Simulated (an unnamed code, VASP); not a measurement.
## Two plane-wave programs on Pt

```
Pt
1.0
     2.72519   -0.07263    0.00000
    -1.42549    2.39640    0.00000
     0.00000    0.00000    5.22468
Pt
2
Direct
  0.66667 0.33333 0.75000
  0.33333 0.66667 0.25000
```

Change from the starting cell: engineering shear strain xy -0.0533, normal strain along z +0.1100.

Alike in both runs: task single point; functional PBEsol; k mesh 18 × 18 × 10; occupations gaussian, width 0.15 eV; no spin polarisation.

|  | VASP | unnamed code |
| --- | --- | --- |
| version | VASP 6.6.1 | unnamed code |
| potentials or method | VASP PAW PBE potentials, release 64 (Pt) | scalar-relativistic, plane waves, PAW |
| plane-wave cutoff (eV) | 520 | 420 |
| valence electrons in the cell | 20 | 36 |

```csv
,VASP,unnamed code,unnamed code less VASP
gap on the k mesh at the Fermi level (eV),none,none,-
pressure (GPa),-16.9,-16.6,+0.34
"traceless stress, the component that is largest in VASP (GPa)",-9.05,-9.03,+0.016
rms of the force components (eV/Å),0.024,0.025,+0.0003
```

VASP's potentials were made for PBE, not for PBEsol. Atom by atom the forces differ by 0.000 eV/Å (rms over components). A gap of «none» marks a metal or a gap that the smearing closes. VASP's potentials hold 20 valence electrons a cell and the unnamed code's 36, so a difference there can come from the potentials and not from the codes.

Neither program's run includes spin-orbit coupling.

Cost of the runs:

- unnamed code: 66 s of wall time on 1 thread of an Arm Neoverse N1, started by `dft run input.yaml --threads 1 --pin off --max-ram 2048MiB --backend cpu --events-out ev --progress --plain --runs-dir out`.

Each time is that of a single run on a host shared with other jobs, which can slow it. A time includes anything else that the run computed. The unnamed code was a development build.
